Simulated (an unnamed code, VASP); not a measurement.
Two plane-wave programs on Si2P

```xyz
12
Lattice="3.5050 -0.1253 -0.0981 -0.1307 3.5056 0.0281 -1.5339 -1.4589 16.4805" Properties=species:S:1:pos:R:3 pbc="T T T"
Si    0.1357    3.2269    0.1560
Si    0.1018    0.0941    8.0730
Si    0.4883   -0.1314   15.9599
Si    1.8612    1.7283    8.5583
Si    0.3085   -0.2618    2.5133
Si    1.7922    1.8532   10.9688
Si    1.8966    1.6050    5.3098
Si    0.1759    0.1463   13.5900
P     0.0458    0.0912    5.7790
P     2.0744    1.6180   13.3018
P     1.8288    1.6140    3.0055
P     0.3328   -0.0554   11.2469
```

Change from the starting cell: the structure that the rattled cell fell into.

Alike in both runs: functional PBE; k mesh 6 × 6 × 1; occupations gaussian, width 0.1 eV; no spin polarisation.

The unnamed code relaxed the structure, and its values are those at the end. VASP's run is a single point on that final structure, the one shown.

|  | VASP | unnamed code |
| --- | --- | --- |
| version | VASP 6.6.1 | unnamed code |
| potentials or method | VASP PAW PBE potentials, release 64 (Si, P) | scalar-relativistic, plane waves, PAW |
| plane-wave cutoff (eV) | 520 | 420 |
| valence electrons in the cell | 52 | 52 |

|  | VASP | unnamed code | unnamed code less VASP |
| --- | --- | --- | --- |
| gap on the k mesh at the Fermi level (eV) | none | none | - |
| pressure (GPa) | -0.1 | 0.0 | +0.10 |
| rms of the force components (eV/Å) | 0.017 | 0.014 | -0.0027 |

A gap of «none» marks a metal or a gap that the smearing closes.

The k mesh is coarse, so the values compare programs but aren't converged.

Time and hardware:

- unnamed code: 293 s of wall time on 1 thread of an AMD EPYC 7R43 (Zen 3), started by `dft run input.yaml --threads 1 --pin off --max-ram 2560MiB --backend cpu --events-out ev --progress --plain --runs-dir out`.

Each run was timed once on a shared host, so it is rough. The unnamed code's time covers its whole relaxation, of 17 steps. The unnamed code was a development build.
